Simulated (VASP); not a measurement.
# AlGaN2 (Pmn2_1) in VASP: a series of runs

AlGaN2 is run at these levels: PBE, r2SCAN; tasks: single point.

All numbers are computed with VASP 6.6.1; they aren't measurements. Logs are shortened: lines on timing, memory, paths and dates and some standing lists are left out, and cuts for length are marked.

**1. The cell of the first run**

Symmetry: Pmn2_1, No. 31, orthorhombic system. Conventional cell: a = 3.135 Å, b = 6.270 Å, c = 4.433 Å, α = 90.00°, β = 90.00°, γ = 90.00°. Within 2.5 Å of Al (site symmetry m) lie 4 N at 1.88 to 1.90 Å. Within 2.5 Å of N (site symmetry m) lie 3 Al at 1.89 to 1.90 Å and 1 Ga at 1.96 Å. Within 2.5 Å of N (site symmetry m) lie 1 Al at 1.88 Å and 3 Ga at 1.94 Å. Ga (site symmetry m) has 4 N at 1.94 to 1.96 Å within 2.6 Å.

**2. Single point, PBE**

Contents of INCAR:

```
PREC     = Accurate       # precision mode
ENCUT    = 600            # plane-wave cutoff, eV
EDIFF    = 1E-6           # SCF threshold, eV
ISMEAR   = -1             # smearing method
SIGMA    = 0.02           # smearing width, eV
LREAL    = False          # projectors in reciprocal space
LASPH    = True           # aspherical terms in the spheres
NELM     = 120            # most SCF steps
ALGO     = Normal         # electronic algorithm
ISIF     = 2              # what is computed and relaxed
LWAVE    = False          # write WAVECAR
LCHARG   = False          # write CHGCAR
GGA      = PE             # functional
NBANDS   = 36             # bands
GGA_COMPAT= False
```

Contents of KPOINTS:

```
regular mesh
0
Gamma
  8 4 6
```

Contents of POSCAR:

```
AlGaN2
1.0
    3.1346196861      0.0000000000      0.0000000000
    0.0000000000      6.2702748783      0.0000000000
    0.0000000000      0.0000000000      4.4328902441
Al N Ga
2 4 2
Direct
    0.0000000000      0.6221819137     -0.0005149541
    0.5000000000      0.3778180863      0.4994850459
    0.5000000000      0.6183183241      0.7581730525
    0.0000000000      0.3816816759      0.2581730525
    0.5000000000      0.1310043333      0.7417987144
    0.0000000000      0.8689956667      0.2417987144
    0.0000000000      0.1277942226      0.0005431872
    0.5000000000      0.8722057774      0.5005431872
```

Potentials or basis: VASP PAW PBE potentials, release 64 (Al, N, Ga_d).

Run with:

```bash
$ cat potpaw_PBE.64/Al/POTCAR potpaw_PBE.64/N/POTCAR potpaw_PBE.64/Ga_d/POTCAR > POTCAR
$ mpirun -np 1 vasp_std > vasp.out
```

OUTCAR:

```text
PREC = Accurate
   ENCUT = 600
   EDIFF = 1E-6
   ISMEAR = -1
   LREAL = False
   LASPH = True
   NELM = 120
   ISIF = 2
   GGA = PE

 ion  position               nearest neighbor table
   1  0.000  0.622  0.999-   6 1.88   4 1.89   3 1.90   3 1.90   7 3.10   2 3.12   2 3.12   2 3.12
                             2 3.12   8 3.13   8 3.13   8 3.14   8 3.14
   2  0.500  0.378  0.499-   5 1.88   3 1.89   4 1.90   4 1.90   8 3.10   1 3.12   1 3.12   1 3.12
                             1 3.12   7 3.13   7 3.13   7 3.14   7 3.14
   3  0.500  0.618  0.758-   2 1.89   1 1.90   1 1.90   8 1.96
   4  0.000  0.382  0.258-   1 1.89   2 1.90   2 1.90   7 1.96
   5  0.500  0.131  0.742-   2 1.88   7 1.94   7 1.94   8 1.94
   6  0.000  0.869  0.242-   1 1.88   8 1.94   8 1.94   7 1.94
   7  0.000  0.128  0.001-   5 1.94   5 1.94   6 1.94   4 1.96   1 3.10   2 3.13   2 3.13   2 3.14
                             2 3.14
   8  0.500  0.872  0.501-   6 1.94   6 1.94   5 1.94   3 1.96   2 3.10   1 3.13   1 3.13   1 3.14
                             1 3.14

  LATTYP: Found a simple orthorhombic cell.
 ALAT       =     3.1346196861
 B/A-ratio  =     1.4141716342
 C/A-ratio  =     2.0003303451

  Lattice vectors:

 A1 = (  -3.1346196861,   0.0000000000,   0.0000000000)
 A2 = (   0.0000000000,   0.0000000000,   4.4328902441)
 A3 = (   0.0000000000,   6.2702748783,   0.0000000000)

Analysis of symmetry for initial positions (statically):
=====================================================================
 Subroutine PRICEL returns:
 Original cell was already a primitive cell.

 Routine SETGRP: Setting up the symmetry group for a
 simple orthorhombic supercell.

 Subroutine GETGRP returns: Found  4 space group operations
 (whereof  2 operations were pure point group operations)
 out of a pool of  8 trial point group operations.

The static configuration has the point symmetry C_1h.
 The point group associated with its full space group is C_2v.

Analysis of symmetry for dynamics (positions and initial velocities):
=====================================================================
 Subroutine PRICEL returns:
 Original cell was already a primitive cell.

 Routine SETGRP: Setting up the symmetry group for a
 simple orthorhombic supercell.

 Subroutine GETGRP returns: Found  4 space group operations
 (whereof  2 operations were pure point group operations)
 out of a pool of  8 trial point group operations.

The dynamic configuration has the point symmetry C_1h.
 The point group associated with its full space group is C_2v.

 Subroutine INISYM returns: Found  4 space group operations
 (whereof  2 operations are pure point group operations),
 and found     1 'primitive' translations

----------------------------------------------------------------------------------------

                                     Primitive cell

  volume of cell :      87.1281

  direct lattice vectors                    reciprocal lattice vectors
     3.134619686  0.000000000  0.000000000     0.319017967  0.000000000  0.000000000
     0.000000000  6.270274878  0.000000000     0.000000000  0.159482641  0.000000000
     0.000000000  0.000000000  4.432890244     0.000000000  0.000000000  0.225586456

  length of vectors
     3.134619686  6.270274878  4.432890244     0.319017967  0.159482641  0.225586456

  position of ions in fractional coordinates (direct lattice)
     0.000000000  0.622181914  0.999485046
     0.500000000  0.377818086  0.499485046
     0.500000000  0.618318324  0.758173052
     0.000000000  0.381681676  0.258173052
     0.500000000  0.131004333  0.741798714
     0.000000000  0.868995667  0.241798714
     0.000000000  0.127794223  0.000543187
     0.500000000  0.872205777  0.500543187

  ion indices of the primitive-cell ions
   primitive index   ion index
                 1           1
                 2           2
                 3           3
                 4           4
                 5           5
                 6           6
                 7           7
                 8           8

[... 47 lines left out ...]
   GGA     = PE    functional components
   LHFCALC =     F    Hartree Fock is set to
   AEXX    =    0.0000 exact exchange contribution
   IVDW    =     0    specifies the selected vdW correction
   LEPSILON=     F    determine dielectric tensor
   LRPA    =     F    only Hartree local field effects (RPA)
 non-spin polarized calculation
  energy-cutoff  :      600.00
  volume of cell :       87.13
 maximum number of plane-waves:      2944
 NGX is ok and might be reduce to    28
   NGX = 13   NGY = 25   NGZ = 17

 number of electron      51.9999992 magnetization

 Free energy of the ion-electron system (eV)
  ---------------------------------------------------
  ext. energy  EPLUGINS =         0.00000000
  ---------------------------------------------------
  free energy    TOTEN  =       -53.94506886 eV

  energy without entropy =      -53.94506886  energy(sigma->0) =      -53.94506886

 E-fermi :   6.2390     XC(G=0): -11.3393

 val. band max:        5.7889694463   @ k =   0.0000   0.5000   0.0000
 cond. band min:       8.5302318551   @ k =   0.0000   0.0000   0.0000
 fundamental gap:      2.7412624087
 Fermi energy:         6.2389647501

 k-point     1 :       0.0000    0.0000    0.0000
  band No.  band energies     occupation
      1      -9.8615      2.00000
      2      -8.8379      2.00000
      3      -8.5844      2.00000
      4      -8.0624      2.00000
      5      -7.3790      2.00000
      6      -7.3458      2.00000
[... 28 lines left out ...]
     35      16.2594      0.00000
     36      17.0053      0.00000

 k-point     2 :       0.1250    0.0000    0.0000
  band No.  band energies     occupation
      1      -9.7309      2.00000
      2      -8.8118      2.00000
      3      -8.5409      2.00000
      4      -8.0407      2.00000
      5      -7.3601      2.00000
      6      -7.3153      2.00000
[... 28 lines left out ...]
     35      16.0979      0.00000
     36      16.7129      0.00000
[... 817 lines left out ...]
     35      16.1725      0.00000
     36      16.6802      0.00000

 k-point    24 :       0.3750    0.2500    0.1667
  band No.  band energies     occupation
      1      -8.9346      2.00000
      2      -8.7707      2.00000
      3      -8.2578      2.00000
      4      -8.0074      2.00000
      5      -7.2978      2.00000
      6      -7.2900      2.00000
[... 28 lines left out ...]
     35      16.2688      0.00000
     36      16.5202      0.00000

 [... further k-points ...]

------------------------ aborting loop because EDIFF is reached ----------------------------------------

  FORCE on cell =-STRESS in cart. coord.  units (eV):
  Direction    XX          YY          ZZ          XY          YZ          ZX
  --------------------------------------------------------------------------------------
  -------------------------------------------------------------------------------------
  Total        2.8217615      2.8097727      2.8161211      0.0000000      0.0000000      0.0000000
  in kB       51.8886612     51.6682032     51.7849413      0.0000000      0.0000000      0.0000000
  external PRESSURE =      51.7806019 kB  Pullay stress =       0.0000000 kB

 VOLUME and BASIS-vectors are now :
 -----------------------------------------------------------------------------
  energy-cutoff  :      600.00
  volume of cell :       87.13
      direct lattice vectors                 reciprocal lattice vectors
     3.134619686  0.000000000  0.000000000     0.319017967  0.000000000  0.000000000
     0.000000000  6.270274878  0.000000000     0.000000000  0.159482641  0.000000000
     0.000000000  0.000000000  4.432890244     0.000000000  0.000000000  0.225586456

 POSITION                                       TOTAL-FORCE (eV/Angst)
 -----------------------------------------------------------------------------------
      0.00000      3.90125      4.43061         0.000000     -0.019198     -0.005406
      1.56731      2.36902      2.21416         0.000000      0.019198     -0.005406
      1.56731      3.87703      3.36090         0.000000     -0.066661      0.062345
      0.00000      2.39325      1.14445         0.000000      0.066661      0.062345
      1.56731      0.82143      3.28831         0.000000      0.068167     -0.061237
      0.00000      5.44884      1.07187         0.000000     -0.068167     -0.061237
      0.00000      0.80130      0.00241         0.000000      0.021706      0.004298
      1.56731      5.46897      2.21885         0.000000     -0.021706      0.004298
 -----------------------------------------------------------------------------------
    total drift:                                0.000000      0.000000     -0.000056

  FREE ENERGIE OF THE ION-ELECTRON SYSTEM (eV)
  ---------------------------------------------------
  free  energy   TOTEN  =       -53.9450688629 eV

  energy  without entropy=      -53.9450688629  energy(sigma->0) =      -53.94506886
```

Run time: 2.7 min. Hardware: 1 thread of Oxide Virtual Turin-like, shared host; peak memory 0.3 GiB.

Results:

| Property | Result |
| --- | --- |
| Free energy | -53.9451 eV |
| Pressure | 5.2 GPa |
| Largest force | 0.092 eV/Å |
| Band gap on the k mesh | 2.74 eV (least direct gap 2.79 eV) |

Forces on the atoms (eV/Å):
```
Al   0.000 -0.019 -0.005
Al   0.000  0.019 -0.005
N    0.000 -0.067  0.062
N    0.000  0.067  0.062
N    0.000  0.068 -0.061
N    0.000 -0.068 -0.061
Ga   0.000  0.022  0.004
Ga   0.000 -0.022  0.004
```

Levels at points of the mesh, in eV from the valence-band top:
```tsv
k point	band 23	band 24	band 25	band 26	band 27	band 28	band 29	band 30
(0.00, 0.00, 0.00)	-0.92	-0.17	-0.14	-0.05	2.74	3.20	6.66	7.45
(0.50, 0.00, 0.00)	-2.39	-2.39	-0.95	-0.95	3.24	3.24	6.64	6.64
(0.00, 0.50, 0.00)	-1.19	-0.87	-0.54	0.00	4.52	4.82	5.02	5.29
(0.50, 0.50, 0.00)	-2.25	-2.25	-2.15	-2.15	4.98	4.98	5.16	5.16
(0.00, 0.00, 0.50)	-0.84	-0.84	-0.77	-0.77	4.96	4.96	5.89	5.89
(0.50, 0.00, 0.50)	-0.87	-0.87	-0.86	-0.86	5.61	5.61	6.03	6.03
(0.00, 0.50, 0.50)	-1.04	-1.04	-0.89	-0.89	5.60	5.60	6.40	6.40
(0.50, 0.50, 0.50)	-1.73	-1.73	-1.46	-1.46	6.66	6.66	7.01	7.01
```

Caveat: the cell stands under pressure. A k mesh can miss the band edges.

(Part 1 of 2 ends here.)
